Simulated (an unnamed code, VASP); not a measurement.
ZnGaAsS: VASP beside the unnamed code

```
Ga As Zn S
1.0
     3.96210    0.00000    0.00000
     0.00000    5.60325    0.00000
     0.00000    0.00000   15.25983
Ga As Zn S
4 4 4 4
Cartesian
  0.0000 -0.0386 0.0134
  1.9810 2.6846 1.9862
  0.0000 5.4862 3.9570
  1.9810 2.7631 5.9297
  1.9810 1.3614 -0.0447
  0.0000 4.1001 1.9550
  1.9810 1.2985 3.9881
  0.0000 4.1630 5.9878
  0.0000 5.6817 7.8554
  1.9810 2.9358 9.6828
  0.0000 5.7374 11.5201
  1.9810 2.8801 13.3476
  1.9810 1.4328 7.8789
  0.0000 4.2552 9.7154
  1.9810 1.4536 11.4876
  0.0000 4.2344 13.3240
```

Alike in both runs: functional LDA; k mesh 6 × 6 × 2; occupations gaussian, width 0.03 eV; no spin polarisation.

The unnamed code relaxed the structure, and its values are those at the end. VASP's run is a single point on that final structure, the one shown.

|  | VASP | unnamed code |
| --- | --- | --- |
| version | VASP 6.6.1 | unnamed code |
| potentials or method | VASP PAW LDA potentials, release 64 (Ga_d, As, Zn, S), cutoff 400 eV | scalar-relativistic, plane waves, PAW |
| valence electrons in the cell | 144 | 184 |

VASP gave:

```
gap on the k mesh at the Fermi level (eV) : 0.57
least direct gap on the mesh (eV)         : 0.57
rms of the force components (eV/Å)        : 0.004
```

Q: Estimate the unnamed code's values.

A: gap on the k mesh at the Fermi level (eV): 0.54; least direct gap on the mesh (eV): 0.54; rms of the force components (eV/Å): 0.003.

The unnamed code warns that its potentials were made for another functional, while VASP's fit it. LDA's correlation is that of Perdew and Zunger in VASP and of Perdew and Wang (1992) in the unnamed code. VASP's potentials hold 144 valence electrons a cell and the unnamed code's 184, so a difference there can come from the potentials and not from the codes. The unnamed code's warnings: structure snapped to symmetry.

How long it took:

- unnamed code: 85 s of wall time on 4 threads of an Intel Xeon 6975P-C (Granite Rapids), started by `dft run input.yaml --threads 4 --pin off --max-ram 10240MiB --backend cpu --events-out ev --progress --plain --runs-dir out`.

Each time is that of a single run on a shared host, so it is rough. The unnamed code's time covers its whole relaxation, of 5 steps. The unnamed code was a development build. These times show the scale of the cost.
